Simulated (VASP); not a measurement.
A run of VASP 6.6.1 is set up as follows.

INCAR

```
  ALGO = Normal
  EDIFF = 1E-8
  ENCUT = 520
  GGA = CA
  IBRION = 8
  ISIF = 2
  ISMEAR = -1
  LASPH = True
  LCHARG = False
  LREAL = False
  LWAVE = False
  NELM = 80
  NSW = 1
  PREC = Accurate
  SIGMA = 0.05
```

The input KPOINTS:

```
k-points
0
Gamma
  12 12 12
```

File POSCAR:

```
AlCo
1.0
    2.8078320836      0.0000000000      0.0000000000
    0.0000000000      2.8078320836      0.0000000000
    0.0000000000      0.0000000000      2.8078320836
Al Co
1 1
Direct
    0.0000000000      0.0000000000      0.0000000000
    0.5000000000      0.5000000000      0.5000000000
```

Potentials or basis: VASP PAW LDA potentials, release 64 (Al, Co).

The run is started by

```console
$ cat potpaw_LDA.64/Al/POTCAR potpaw_LDA.64/Co/POTCAR > POTCAR
$ mpirun -np 1 vasp_std > vasp.out
```

Q: What does it give for the highest phonon frequency at Γ?

A: 338 cm⁻¹.

Phonon frequencies in cm⁻¹ (negative: imaginary):
```tsv
q point	frequencies
(0.000, 0.000, 0.000)	0 0 0 338 338 338
```

Caveat: the cell stands under pressure or tension, which shifts response properties; the run has no spin polarisation. Spin polarisation is off, so any magnetic state and its effect on volume and gap are missing.

The LDA phonon run behind this took 75 s of wall time on one MPI rank of Intel Xeon Platinum 8488C (Sapphire Rapids). The host was shared with other jobs, which can slow a run.
